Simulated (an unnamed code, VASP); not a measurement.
# Pd in VASP and in the unnamed code

INCAR

```
  PREC = Accurate
  ENCUT = 520
  EDIFF = 1E-7
  ISMEAR = -1
  SIGMA = 0.05
  LREAL = F
  LASPH = T
  NELM = 150
  ALGO = Normal
  ISIF = 2
  LWAVE = F
  LCHARG = F
  ISPIN = 2
  MAGMOM = 0.5 0.5 -0.5 -0.5
  LORBIT = 11
  LMAXMIX = 4
  GGA = CA
  NBANDS = 32
```

Contents of KPOINTS:

```
Automatic mesh
0
Gamma
  15 15 4
```

File POSCAR:

```
Pd
1.0
    2.8096867270      0.0000000000      0.0000000000
   -1.4048433635      2.4332600822      0.0000000000
    0.0000000000      0.0000000000      9.2906799084
Pd
4
Direct
    1.0000000000      0.0000000000      1.0000000000
    1.0000000000      1.0000000000      0.5000000000
    0.3333333333      0.6666666667      0.2500000000
    0.6666666667      0.3333333333      0.7500000000
```

Input for the unnamed code:

```yaml
crystal:
  lattice:
    - [2.809686727, 0.0, 0.0]
    - [-1.4048433635, 2.4332600822, 0.0]
    - [0.0, 0.0, 9.2906799084]
  atoms:
    - { symbol: Pd, position: [1.0, 0.0, 1.0], spin: 0.5 }
    - { symbol: Pd, position: [1.0, 1.0, 0.5], spin: 0.5 }
    - { symbol: Pd, position: [0.3333333333, 0.6666666667, 0.25], spin: -0.5 }
    - { symbol: Pd, position: [0.6666666667, 0.3333333333, 0.75], spin: -0.5 }
hamiltonian:
  xc: lda
  pseudopotentials:
    kind: paw
    paw:
      Pd: "pseudopotentials/Pd.paw"
basis:
  ecutwfc: 420
  fft_grid_basis: typed
kpoints:
  mp_grid: { grid: [15, 15, 4], shift: [0, 0, 0] }
magnetization:
  spin_polarized: true
scf:
  occupations: { method: fermi_dirac, width: 0.05 }
  lower_state_search: "off"
output:
  stress: true
```

Alike in both runs: task single point; functional LDA; k mesh 15 × 15 × 4; occupations fermi-dirac, width 0.05 eV; collinear spin.

|  | VASP | unnamed code |
| --- | --- | --- |
| version | VASP 6.6.1 | unnamed code |
| potentials or method | VASP PAW LDA potentials, release 64 (Pd) | plane waves (420 eV) with PAW, scalar-relativistic |
| plane-wave cutoff (eV) | 520 | 420 |
| valence electrons in the cell | 40 | 72 |

|  | VASP | unnamed code | unnamed code less VASP |
| --- | --- | --- | --- |
| pressure (GPa) | -18.6 | -18.8 | -0.21 |
| net moment per atom (μB) | 0.00 | 0.00 | 0.000 |

The unnamed code warns that its potentials were made for another functional, while VASP's fit it. LDA's correlation is that of Perdew and Zunger in VASP and of Perdew and Wang (1992) in the unnamed code. VASP's potentials hold 40 valence electrons a cell and the unnamed code's 72, so a difference there can come from the potentials and not from the codes. The unnamed code's warnings: seeded moment not kept.

Time and hardware:

- unnamed code: 26 s of wall time on 2 threads of an Arm Neoverse V1, started by `dft run input.yaml --threads 2 --pin off --max-ram 5120MiB --backend cpu --events-out ev --progress --plain --runs-dir out`.

Each time is that of a single run on a host shared with other jobs, which can slow it. A run may also have computed things that aren't shown. The unnamed code was a development build.
